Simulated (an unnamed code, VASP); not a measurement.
## Sn3Se in VASP and in the unnamed code

The input INCAR:

```
SYSTEM = Sn3Se
PREC = Accurate
ENCUT = 520
EDIFF = 1E-6
ISMEAR = 0
SIGMA = 0.15
LREAL = .FALSE.
LASPH = .TRUE.
NELM = 80
ALGO = Normal
ISIF = 2
LWAVE = .FALSE.
LCHARG = .TRUE.
GGA = PE
LELF = .TRUE.
LVHAR = .TRUE.
NBANDS = 32
```

Contents of KPOINTS:

```
Automatic mesh
0
G
  12 12 12
  0 0 0
```

Contents of POSCAR:

```
Sn3Se
1.0
    4.8125080818     -0.5149916397     -0.5149916397
   -0.5149916397      4.8125080818     -0.5149916397
   -0.5149916397     -0.5149916397      4.8125080818
Sn Se
3 1
Direct
    0.0000000000      0.5000000000      0.5000000000
    0.5000000000      0.0000000000      0.5000000000
    0.5000000000      0.5000000000      0.0000000000
    0.0000000000      0.0000000000      0.0000000000
```

Input for the unnamed code:

```yaml
crystal:
  lattice:
    - [4.8125080818, -0.5149916397, -0.5149916397]
    - [-0.5149916397, 4.8125080818, -0.5149916397]
    - [-0.5149916397, -0.5149916397, 4.8125080818]
  atoms:
    - { symbol: Sn, position: [0.0, 0.5, 0.5] }
    - { symbol: Sn, position: [0.5, 0.0, 0.5] }
    - { symbol: Sn, position: [0.5, 0.5, 0.0] }
    - { symbol: Se, position: [0.0, 0.0, 0.0] }
basis:
  ecutwfc: 420
kpoints:
  mp_grid: { grid: [12, 12, 12] }
hamiltonian:
  xc: pbe
scf:
  occupations: { method: gaussian, width: 0.15 }
output:
  forces: true
  stress: true
  eigenvalues: true
```

Alike in both runs: task single point; functional PBE; k mesh 12 × 12 × 12; occupations gaussian, width 0.15 eV; no spin polarisation.

```csv
,VASP,unnamed code
version,VASP 6.6.1,unnamed code
potentials or method,"VASP PAW PBE potentials, release 64 (Sn_d, Se)","scalar-relativistic, plane waves, PAW"
plane-wave cutoff (eV),520,420
valence electrons in the cell,48,58
```

VASP gave:

- gap on the k mesh at the Fermi level (eV): none
- pressure (GPa): 1.7
- traceless stress, the component that is largest in VASP (GPa): -1.56

Question: Which values does the unnamed code return?

Answer: gap on the k mesh at the Fermi level (eV): none; pressure (GPa): 1.7; traceless stress, the component that is largest in VASP (GPa): -1.57.

A gap of «none» marks a metal or a gap that the smearing closes. The functional is the same, so the differences come from potentials, cutoffs and numerics. VASP's potentials hold 48 valence electrons a cell and the unnamed code's 58, so a difference there can come from the potentials and not from the codes.

Run times:

- unnamed code: 35 s of wall time on 1 thread of an Intel Xeon Platinum 8259CL (Skylake/Cascade Lake), started by `dft run input.yaml --threads 1 --pin off --max-ram 2560MiB --backend cpu --events-out ev --progress --plain --runs-dir out`.

Each run was timed once on a shared host, so it is rough. A time includes anything else that the run computed. The unnamed code was a development build. These times show the scale of the cost.
